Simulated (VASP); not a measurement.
# CaF2 (Fm-3m) in VASP: elastic constants with PBE

Aim: the elastic constants of CaF2 with PBE.

Program: VASP 6.6.1. These are calculated values, not measurements. Logs are shortened: lines on timing, memory, paths and dates and some standing lists are left out, and cuts for length are marked.

## (1) The cell of the first run

The structure is cubic, space group Fm-3m (No. 225). Conventional cell: a = 5.462 Å, b = 5.462 Å, c = 5.462 Å, α = 90.00°, β = 90.00°, γ = 90.00°. Within 3.1 Å of Ca (site symmetry m-3m) lie 8 F at 2.37 Å. Within 3.1 Å of F (site symmetry -43m) lie 4 Ca at 2.37 Å and 6 F at 2.73 Å.

## (2) Elastic constants, PBE

Input file INCAR:

```
SYSTEM = CaF2
  PREC = Accurate
  ENCUT = 600
  EDIFF = 1E-8
  ISMEAR = 0
  SIGMA = 0.01
  LREAL = .FALSE.
  LASPH = .TRUE.
  NELM = 120
  ALGO = Normal
  ISIF = 3
  LWAVE = .FALSE.
  LCHARG = .TRUE.
  GGA = PE
  IBRION = 6
  NFREE = 2
  POTIM = 0.015
  NSW = 1
  GGA_COMPAT = .FALSE.
```

Input file KPOINTS:

```
regular mesh
0
G
  8 8 8
  0 0 0
```

Input file POSCAR:

```
CaF2
1.0
    0.0000000000      2.7310000000      2.7310000000
    2.7310000000      0.0000000000      2.7310000000
    2.7310000000      2.7310000000      0.0000000000
Ca F
1 2
Direct
    0.0000000000      0.0000000000      0.0000000000
    0.2500000000      0.2500000000      0.2500000000
    0.7500000000      0.7500000000      0.7500000000
```

Potentials or basis: VASP PAW PBE potentials, release 64 (Ca_sv, F).

Started as:

```sh
cat potpaw_PBE.64/Ca_sv/POTCAR potpaw_PBE.64/F/POTCAR > POTCAR
mpirun -np 1 vasp_std > vasp.out
```

OUTCAR:

```text
SYSTEM = CaF2
   PREC = Accurate
   ENCUT = 600
   EDIFF = 1E-8
   ISMEAR = 0
   LREAL = .FALSE.
   LASPH = .TRUE.
   NELM = 120
   ISIF = 3
   GGA = PE
   IBRION = 6
   NFREE = 2
   POTIM = 0.015
   NSW = 1

 ion  position               nearest neighbor table
   1  0.000  0.000  0.000-   3 2.37   3 2.37   3 2.37   2 2.37   3 2.37   2 2.37   2 2.37   2 2.37

   2  0.250  0.250  0.250-   1 2.37   1 2.37   1 2.37   1 2.37
   3  0.750  0.750  0.750-   1 2.37   1 2.37   1 2.37   1 2.37

  LATTYP: Found a face centered cubic cell.
 ALAT       =     5.4620000000

  Lattice vectors:

 A1 = (   0.0000000000,   2.7310000000,   2.7310000000)
 A2 = (   2.7310000000,   0.0000000000,   2.7310000000)
 A3 = (   2.7310000000,   2.7310000000,   0.0000000000)

Analysis of symmetry for initial positions (statically):
=====================================================================
 Subroutine PRICEL returns:
 Original cell was already a primitive cell.

 Routine SETGRP: Setting up the symmetry group for a
 face centered cubic supercell.

 Subroutine GETGRP returns: Found 48 space group operations
 (whereof 48 operations were pure point group operations)
 out of a pool of 48 trial point group operations.

The static configuration has the point symmetry O_h .

Analysis of symmetry for dynamics (positions and initial velocities):
=====================================================================
 Subroutine PRICEL returns:
 Original cell was already a primitive cell.

 Routine SETGRP: Setting up the symmetry group for a
 face centered cubic supercell.

 Subroutine GETGRP returns: Found 48 space group operations
 (whereof 48 operations were pure point group operations)
 out of a pool of 48 trial point group operations.

The dynamic configuration has the point symmetry O_h .

 Subroutine INISYM returns: Found 48 space group operations
 (whereof 48 operations are pure point group operations),
 and found     1 'primitive' translations

----------------------------------------------------------------------------------------

                                     Primitive cell

  volume of cell :      40.7376

  direct lattice vectors                    reciprocal lattice vectors
     0.000000000  2.731000000  2.731000000    -0.183083120  0.183083120  0.183083120
     2.731000000  0.000000000  2.731000000     0.183083120 -0.183083120  0.183083120
     2.731000000  2.731000000  0.000000000     0.183083120  0.183083120 -0.183083120

  length of vectors
     3.862217239  3.862217239  3.862217239     0.317109265  0.317109265  0.317109265

  position of ions in fractional coordinates (direct lattice)
     0.000000000  0.000000000  0.000000000
     0.250000000  0.250000000  0.250000000
     0.750000000  0.750000000  0.750000000

  ion indices of the primitive-cell ions
   primitive index   ion index
                 1           1
                 2           2
                 3           3

----------------------------------------------------------------------------------------

 KPOINTS: regular mesh

Automatic generation of k-mesh.
 Grid dimensions read from file:
 generate k-points for:    8    8    8

 Generating k-lattice:

  Cartesian coordinates                     Fractional coordinates (reciprocal lattice)
    -0.022885390  0.022885390  0.022885390     0.125000000  0.000000000  0.000000000
     0.022885390 -0.022885390  0.022885390     0.000000000  0.125000000  0.000000000
     0.022885390  0.022885390 -0.022885390     0.000000000  0.000000000  0.125000000

  Length of vectors
     0.039638658  0.039638658  0.039638658

  Shift w.r.t. Gamma in fractional coordinates (k-lattice)
     0.000000000  0.000000000  0.000000000

 Subroutine IBZKPT returns following result:
 ===========================================

 Found     29 irreducible k-points:

 Following reciprocal coordinates:
            Coordinates               Weight
[... 57 lines left out ...]
   EFERMI =   0.00;   METHOD = LEGACY
   ISMEAR =     0;   SIGMA  =   0.01  broadening in eV -4-tet -1-fermi 0-gaus
   EFERMI_NEDOS =   21; number of points for ismear=-14 and -15
   IALGO  =     38    algorithm
   IMIX   =      4    mixing-type and parameters
     AMIX     =   0.40;   BMIX     =  1.00
     AMIX_MAG =   1.60;   BMIX_MAG =  1.00
  volume/ion in A,a.u.               =      13.58        91.64
  Fermi-wavevector in a.u.,A,eV,Ry     =   1.372398  2.593457 25.626266  1.883477
  Thomas-Fermi vector in A             =   2.498009
   LORBIT       =      0    0 simple, 1 ext, 2 COOP (PROOUT), +10 PAW based schemes
   GGA     = PE    functional components
   LHFCALC =     F    Hartree Fock is set to
   AEXX    =    0.0000 exact exchange contribution
   IVDW    =     0    specifies the selected vdW correction
   LEPSILON=     F    determine dielectric tensor
   LRPA    =     F    only Hartree local field effects (RPA)
 finite differences with symmetry
 non-spin polarized calculation
 Gauss-broadening in eV      SIGMA  =   0.01
  energy-cutoff  :      600.00
  volume of cell :       40.74
 maximum number of plane-waves:      1380
   NGX = 15   NGY = 15   NGZ = 15

--------------------------------------- Ionic step        1  -------------------------------------------

 number of electron      23.9999989 magnetization

 Free energy of the ion-electron system (eV)
  ---------------------------------------------------
  ext. energy  EPLUGINS =         0.00000000
  ---------------------------------------------------
  free energy    TOTEN  =       -17.33337244 eV

  energy without entropy =      -17.33337244  energy(sigma->0) =      -17.33337244

------------------------ aborting loop because EDIFF is reached ----------------------------------------

  FORCE on cell =-STRESS in cart. coord.  units (eV):
  Direction    XX          YY          ZZ          XY          YZ          ZX
  --------------------------------------------------------------------------------------
  -------------------------------------------------------------------------------------
  Total        0.5981701      0.5981701      0.5981701      0.0000000      0.0000000     -0.0000000
  in kB       23.5255699     23.5255699     23.5255699      0.0000000      0.0000000     -0.0000000
  external PRESSURE =      23.5255699 kB  Pullay stress =       0.0000000 kB
[... 92 lines left out ...]
  FREE ENERGIE OF THE ION-ELECTRON SYSTEM (eV)
  ---------------------------------------------------
  free  energy   TOTEN  =       -17.3195692340 eV

  energy  without entropy=      -17.3195692340  energy(sigma->0) =      -17.31956923

[... ionic steps 4 to 14 ...]

--------------------------------------- Ionic step       15  -------------------------------------------

 number of electron      23.9999989 magnetization

------------------------ aborting loop because EDIFF is reached ----------------------------------------
[... 69 lines left out ...]
--------------------------------------- Ionic step       17  -------------------------------------------

 number of electron      23.9999992 magnetization

 Free energy of the ion-electron system (eV)
  ---------------------------------------------------
  ext. energy  EPLUGINS =         0.00000000
  ---------------------------------------------------
  free energy    TOTEN  =       -17.33284099 eV

  energy without entropy =      -17.33284099  energy(sigma->0) =      -17.33284099

 E-fermi :  -0.8475     XC(G=0):  -9.6311

 val. band max:       -0.9706558218   @ k =   0.0000   0.5000   0.5000
 cond. band min:       6.3085747847   @ k =   0.0000   0.0000   0.0000
 fundamental gap:      7.2792306065
 Fermi energy:        -0.8474726150

 k-point     1 :       0.0000    0.0000    0.0000
  band No.  band energies     occupation
      1     -36.9947      2.00000
      2     -20.9059      2.00000
      3     -20.1341      2.00000
      4     -17.9350      2.00000
      5     -17.9339      2.00000
      6     -17.9332      2.00000
[... 433 lines left out ...]
      3     -20.7299      2.00000
      4     -18.0009      2.00000
      5     -17.7775      2.00000
      6     -17.5206      2.00000
[... 8 lines left out ...]
     15       8.8729      0.00000
     16       9.3295      0.00000

 [... further k-points ...]

------------------------ aborting loop because EDIFF is reached ----------------------------------------

  FORCE on cell =-STRESS in cart. coord.  units (eV):
  Direction    XX          YY          ZZ          XY          YZ          ZX
  --------------------------------------------------------------------------------------
  -------------------------------------------------------------------------------------
  Total        0.6014820      0.6002354      0.6002354      0.0000000      0.0411592      0.0000000
  in kB       23.6558269     23.6067969     23.6067969      0.0000000      1.6187582      0.0000000
  external PRESSURE =      23.6231402 kB  Pullay stress =       0.0000000 kB
[... 18 lines left out ...]
  FREE ENERGIE OF THE ION-ELECTRON SYSTEM (eV)
  ---------------------------------------------------
  free  energy   TOTEN  =       -17.3328409871 eV

  energy  without entropy=      -17.3328409871  energy(sigma->0) =      -17.33284099

 INTERNAL STRAIN TENSORS FROM STRAINED CELLS
 ============================================

 INTERNAL STRAIN TENSOR FOR ION    1 for displacements in x,y,z  (eV/Angst):
          X           Y           Z          XY          YZ          ZX
  --------------------------------------------------------------------------------
  x     0.00000     0.00000     0.00000     0.00000     0.00000    -0.00000
  y     0.00000     0.00000     0.00000    -0.00000    -0.00000    -0.00000
  z    -0.00000     0.00000     0.00000     0.00000     0.00000     0.00000

 INTERNAL STRAIN TENSORS FROM DISPLACED ATOMS
 ============================================

 INTERNAL STRAIN TENSOR FOR ION    1 for displacements in x,y,z  (eV/Angst):
          X           Y           Z          XY          YZ          ZX
  --------------------------------------------------------------------------------
  x     0.00000     0.00000     0.00000     0.00000     0.00000     0.00000
  y     0.00000     0.00000     0.00000     0.00000     0.00000     0.00000
  z     0.00000     0.00000     0.00000     0.00000     0.00000     0.00000

 INTERNAL STRAIN TENSOR FOR ION    3 for displacements in x,y,z  (eV/Angst):
          X           Y           Z          XY          YZ          ZX
  --------------------------------------------------------------------------------
  x    -0.00000    -0.00000    -0.00000     0.00000     2.74387     0.00000
  y    -0.00000     0.00000    -0.00000     0.00000     0.00000     2.74387
  z    -0.00000    -0.00000    -0.00000     2.74387     0.00000     0.00000

 Eigenvectors and eigenvalues of the dynamical matrix
 ----------------------------------------------------

   1 f  =    9.625376 THz    60.478021 2PiTHz  321.067981 cm-1    39.807338 meV
             X         Y         Z           dx          dy          dz
      0.000000  0.000000  0.000000     0.000000   -0.000000    0.000000
      1.365500  1.365500  1.365500    -0.706337    0.032978   -0.000000
      4.096500  4.096500  4.096500     0.706337   -0.032978   -0.000000
[... 43 lines left out ...]
   9 f/i=    0.004566 THz     0.028688 2PiTHz    0.152301 cm-1     0.018883 meV
             X         Y         Z           dx          dy          dz
      0.000000  0.000000  0.000000    -0.046703    0.024153   -0.714120
      1.365500  1.365500  1.365500    -0.032193    0.016650   -0.492261
      4.096500  4.096500  4.096500    -0.032193    0.016650   -0.492261

--------------------------------------------------------------------------------------------------------

 ELASTIC MODULI CONTR FROM IONIC RELAXATION (kBar)
 Direction    XX          YY          ZZ          XY          YZ          ZX
 --------------------------------------------------------------------------------
 XX          -0.0000     -0.0000     -0.0000      0.0000      0.0000      0.0000
 YY          -0.0000     -0.0000      0.0000      0.0000      0.0000     -0.0000
 ZZ          -0.0000      0.0000     -0.0000      0.0000      0.0000      0.0000
 XY           0.0000      0.0000      0.0000    -82.2300      0.0000     -0.0000
 YZ           0.0000      0.0000      0.0000      0.0000    -82.2300     -0.0000
 ZX           0.0000     -0.0000      0.0000     -0.0000     -0.0000    -82.2300
 --------------------------------------------------------------------------------

 TOTAL ELASTIC MODULI (kBar)
 Direction    XX          YY          ZZ          XY          YZ          ZX
 --------------------------------------------------------------------------------
 XX        1630.2020    469.3516    469.3516      0.0000      0.0000      0.0000
 YY         469.3516   1630.2020    469.3516      0.0000     -0.0000     -0.0000
 ZZ         469.3516    469.3516   1630.2020      0.0000      0.0000      0.0000
 XY           0.0000      0.0000      0.0000    318.0814      0.0000     -0.0000
 YZ           0.0000     -0.0000      0.0000      0.0000    318.0814     -0.0000
 ZX           0.0000     -0.0000      0.0000     -0.0000     -0.0000    318.0814
 --------------------------------------------------------------------------------
```

Wall time 21 min (1 thread of Oxide Virtual Turin-like, shared host); peak memory 0.31 GiB.

Results:

```yaml
Elastic_constants_C11_C12_C44: 165, 49, 32 GPa
Voigt_bulk_modulus: 88 GPa
Highest_phonon_frequency_at_Γ_LO-TO_splitting_left_out: 321 cm⁻¹
```

Phonon frequencies in cm⁻¹ (negative: imaginary):
| q point | frequencies |
| --- | --- |
| (0.000, 0.000, 0.000) | 0 0 0 253 253 253 321 321 321 |

Elastic tensor in Voigt notation (GPa, in the Cartesian axes of the cell as first typed):
```
165  49  49   0   0   0
 49 165  49   0   0   0
 49  49 165   0   0   0
  0   0   0  32   0   0
  0   0   0   0  32   0
  0   0   0   0   0  32
```

Clamped-ion elastic tensor (GPa):
```
165  49  49   0   0   0
 49 165  49   0   0   0
 49  49 165   0   0   0
  0   0   0  40   0   0
  0   0   0   0  40   0
  0   0   0   0   0  40
```

On the elastic constants: the cell is under a pressure of 2.4 GPa, the mean of the first three numbers on OUTCAR's first "in kB" line. By convention, VASP's IBRION = 6 tables give the curvature of the energy in logarithmic strain, while the moduli and stability follow from the slopes of stress against strain. In a stressed cell the two differ by the pressure in the nine constants of the upper-left block (C11, C12, …, C33). So 2.4 GPa was added to those nine, and the others, such as C44, are unchanged. That makes C11 165 GPa in place of 163, and the Voigt bulk modulus 88 GPa in place of 86. The table in the OUTCAR excerpt is as VASP printed it.

Caveat: the cell is under stress, which shifts elastic constants.
